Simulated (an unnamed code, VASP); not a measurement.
## NaSc in VASP and in the unnamed code

```
Na Sc
1.0
     3.80258    0.00000    0.00000
     0.00000    3.80258    0.00000
     0.00000    0.00000    3.80258
Na Sc
1 1
Direct
  0.00000 0.00000 0.00000
  0.50000 0.50000 0.50000
```

Alike in both runs: task relaxation of cell and atoms; functional PBE; k mesh 14 × 14 × 14; occupations gaussian, width 0.1 eV; no spin polarisation.

|  | VASP | unnamed code |
| --- | --- | --- |
| version | VASP 6.6.1 | unnamed code |
| potentials or method | VASP PAW PBE potentials, release 64 (Na_pv, Sc_sv) | scalar-relativistic, plane waves, PAW |
| plane-wave cutoff (eV) | 600 | 420 |
| valence electrons in the cell | 18 | 20 |

```csv
,VASP,unnamed code,unnamed code less VASP
"gap on the k mesh at the Fermi level, each at its own relaxed structure (eV)",none,none,-
relaxed volume (Å³/atom),27.88,27.86,-0.022
relaxed length of the cell vector where the two differ most in proportion (Å),3.821,3.820,-0.0010
```

A gap of «none» marks a metal or a gap that the smearing closes. VASP's potentials hold 18 valence electrons a cell and the unnamed code's 20, so a difference there can come from the potentials and not from the codes.

Time and hardware:

|  | VASP | unnamed code |
| --- | --- | --- |
| wall time | not given | 21 s |
| run on | 1 core | 1 thread |
| processor | Intel Xeon 8259CL | Arm Neoverse V1 |
| launch command | `mpirun -np 1 vasp_std > vasp.out` | `dft run input.yaml --threads 1 --pin off --max-ram 2560MiB --backend cpu --events-out ev --progress --plain --runs-dir out` |

Each run was timed once on a shared host, so it is rough. The unnamed code's time covers its whole relaxation, of 4 steps. The unnamed code was a development build. These times show the scale of the cost.
